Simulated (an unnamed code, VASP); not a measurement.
**Ca in VASP and in the unnamed code**

Contents of INCAR:

```
ALGO = Fast
EDIFF = 1E-7
ENCUT = 520
GGA = PS
ISIF = 2
ISMEAR = 0
LASPH = True
LCHARG = False
LREAL = False
LWAVE = False
NBANDS = 11
NELM = 80
PREC = Accurate
SIGMA = 0.15
```

Contents of KPOINTS:

```
k-points
0
Gamma
  18 18 18
```

Contents of POSCAR:

```
Ca
1.0
    3.4472033558      0.0000000000      0.0000000000
    0.0000000000      3.3782592887      0.0000000000
    0.0000000000      0.0000000000      3.4472033558
Ca
1
Direct
    0.0000000000      0.0000000000      0.0000000000
```

Input for the unnamed code:

```yaml
crystal:
  lattice:
    - [3.4472033558, 0.0, 0.0]
    - [0.0, 3.3782592887, 0.0]
    - [0.0, 0.0, 3.4472033558]
  atoms:
    - { symbol: Ca, position: [0.0, 0.0, 0.0] }
basis:
  ecutwfc: 420
kpoints:
  mp_grid: { grid: [18, 18, 18] }
hamiltonian:
  xc: pbesol
scf:
  occupations: { method: gaussian, width: 0.15 }
output:
  forces: true
  stress: true
  eigenvalues: true
```

Change from the starting cell: strain -0.0200 x Voigt [0, 1, 0, 0, 0, 0], atoms carried along.

Alike in both runs: task single point; functional PBEsol; k mesh 18 × 18 × 18; occupations gaussian, width 0.15 eV; no spin polarisation.

```csv
,VASP,unnamed code
version,VASP 6.6.1,unnamed code
potentials or method,"VASP PAW PBE potentials, release 64 (Ca_sv)","scalar-relativistic, plane waves, PAW"
plane-wave cutoff (eV),520,420
valence electrons in the cell,10,10
```

|  | VASP | unnamed code | unnamed code less VASP |
| --- | --- | --- | --- |
| gap on the k mesh at the Fermi level (eV) | none | none | - |
| pressure (GPa) | 0.4 | 0.4 | -0.01 |
| traceless stress, the component that is largest in VASP (GPa) | 0.85 | 0.85 | -0.003 |

VASP's potentials were made for PBE, not for PBEsol. A gap of «none» marks a metal or a gap that the smearing closes. The functional is the same, so the differences come from potentials, cutoffs and numerics.
